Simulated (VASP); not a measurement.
The system is Cu.

```
Cu
1.0
    14.00000    0.00000    0.00000
     0.00000   14.40000    0.00000
     0.00000    0.00000   14.80000
Cu
1
Cartesian
  7.0000 7.2000 7.4000
```

Base run:

```yaml
Program: VASP 6.6.1
Functional: PBE
Potentials_or_basis: VASP PAW PBE potentials, release 64 (Cu)
Cutoff: 520 eV
k_mesh: 1 × 1 × 1
Occupations: fermi-dirac, width 0.01 eV
Spin: collinear spin
Starting_moments: "[1.0] μB"
```

Its results: band gap on the k mesh 0.83 eV; pressure 0.0 GPa; net moment 1.00 μB per cell; site moments Cu +0.31 μB.

Task: The run is repeated on the same cell with these changes: functional from PBE to PBE0. What comes out?

Result: Band gap on the k mesh 2.75 eV; pressure 0.0 GPa; net moment 1.00 μB per cell; site moments Cu +0.31 μB.

Caveats: the PAW data sets were made with another functional, which shifts forces and pressure a little (at least some runs).

A k mesh can miss the band edges.

Wall-clock times: PBE single point, 8.5 min; PBE0 single point, 14 min. They ran on one MPI rank of virtual AMD Turin. Launch command: `mpirun -np 1 vasp_gam > vasp.out`. Each time covers all that its run computed. The hosts were shared with other jobs, which can slow a run.
